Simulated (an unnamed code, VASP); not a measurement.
## Li2CaGeAu4 in VASP and in the unnamed code

The input INCAR:

```
SYSTEM = Li2CaGeAu4
ALGO     = Normal         ! electronic algorithm
EDIFF    = 1E-6           ! SCF threshold, eV
ENCUT    = 750            ! plane-wave cutoff, eV
GGA      = PE             ! functional
GGA_COMPAT= .False.      
ISIF     = 2              ! what is computed and relaxed
ISMEAR   = -1             ! smearing method
LASPH    = .True.         ! aspherical terms in the spheres
LCHARG   = .True.         ! write CHGCAR
LELF     = .True.         ! ELF
LREAL    = .False.        ! projectors in reciprocal space
LVHAR    = .True.       
LWAVE    = .False.        ! write WAVECAR
NBANDS   = 47             ! bands
NELM     = 120            ! most SCF steps
PREC     = Accurate       ! precision mode
SIGMA    = 0.0105         ! smearing width, eV
```

KPOINTS

```
k-points
0
Gamma
  8 8 8
  0 0 0
```

POSCAR

```
Li2CaGeAu4
1.0
   -2.9222540000      2.9222540000      3.7487390000
    2.9222540000     -2.9222540000      3.7487390000
    2.9222540000      2.9222540000     -3.7487390000
Au Ca Ge Li
4 1 1 2
Direct
    0.3480000000      0.3480000000      0.3980000000
    0.6520000000      0.0500000000      0.0000000000
    0.9500000000      0.9500000000      0.6020000000
    0.0500000000      0.6520000000      0.0000000000
    0.5000000000      0.5000000000      0.0000000000
    0.0000000000      0.0000000000      0.0000000000
    0.7500000000      0.2500000000      0.5000000000
    0.2500000000      0.7500000000      0.5000000000
```

Input for the unnamed code:

```yaml
crystal:
  lattice:
    - [-2.922254, 2.922254, 3.748739]
    - [2.922254, -2.922254, 3.748739]
    - [2.922254, 2.922254, -3.748739]
  atoms:
    - { symbol: Au, position: [0.348, 0.348, 0.398] }
    - { symbol: Au, position: [0.652, 0.05, 0.0] }
    - { symbol: Au, position: [0.95, 0.95, 0.602] }
    - { symbol: Au, position: [0.05, 0.652, 0.0] }
    - { symbol: Ca, position: [0.5, 0.5, 0.0] }
    - { symbol: Ge, position: [0.0, 0.0, 0.0] }
    - { symbol: Li, position: [0.75, 0.25, 0.5] }
    - { symbol: Li, position: [0.25, 0.75, 0.5] }
  symmetry: { tolerance: 0.0003 }
kpoints:
  mp_grid: { grid: [8, 8, 8], shift: [0, 0, 0] }
  band_path:
    path:
      - [0.0, 0.0, 0.0]
      - [0.0, 0.0, 0.5]
      - [0.25, 0.25, 0.25]
      - [0.0, 0.5, 0.0]
      - [0.0, 0.0, 0.0]
      - [0.5, 0.5, -0.5]
      - [0.4019167, 0.5980833, -0.4019167]
      - [-0.4019167, 0.4019167, 0.4019167]
      - [0.0, 0.0, 0.0]
      - [0.0, 0.0, 0.5]
      - [-0.3038334, 0.3038334, 0.5]
    npoints: 6
magnetization:
  spin_polarized: false
scf:
  occupations: { method: fermi_dirac, width: 0.0105 }
  lower_state_search: "off"
  max_iter: 200
hamiltonian:
  pseudopotentials: { kind: paw }
  xc: pbe
basis:
  ecutwfc: 420
  fft_grid_basis: typed
output:
  forces: true
  stress: true
  eigenvalues: true
  bader: true
  populations: true
  elf: true
  write_potential: true
  volumetric_format: npy
  dos:
    e_range: [-12, 8]
    de: 0.05
    projected: { site_lists: { Au: [Au], Ca: [Ca], Ge: [Ge], Li: [Li] } }
checkpoint:
  read: saved_state
```

Alike in both runs: task single point; functional PBE; k mesh 8 × 8 × 8; occupations fermi-dirac, width 0.0105 eV; no spin polarisation.

```csv
,VASP,unnamed code
version,VASP 6.6.1,unnamed code
potentials or method,"VASP PAW PBE potentials, release 64 (Au, Ca_sv, Ge_d, Li_sv)",PAW plane waves
plane-wave cutoff (eV),750,420
valence electrons in the cell,74,106
```

|  | VASP | unnamed code | unnamed code less VASP |
| --- | --- | --- | --- |
| rms of the force components (eV/Å) | 4.759 | 4.628 | -0.1307 |

Atom by atom the forces differ by 0.131 eV/Å (rms over components). With one functional, cell and mesh, what is left measures potentials, basis and numerics. VASP's potentials hold 74 valence electrons a cell and the unnamed code's 106, so a difference there can come from the potentials and not from the codes.

Spin-orbit coupling is off throughout.
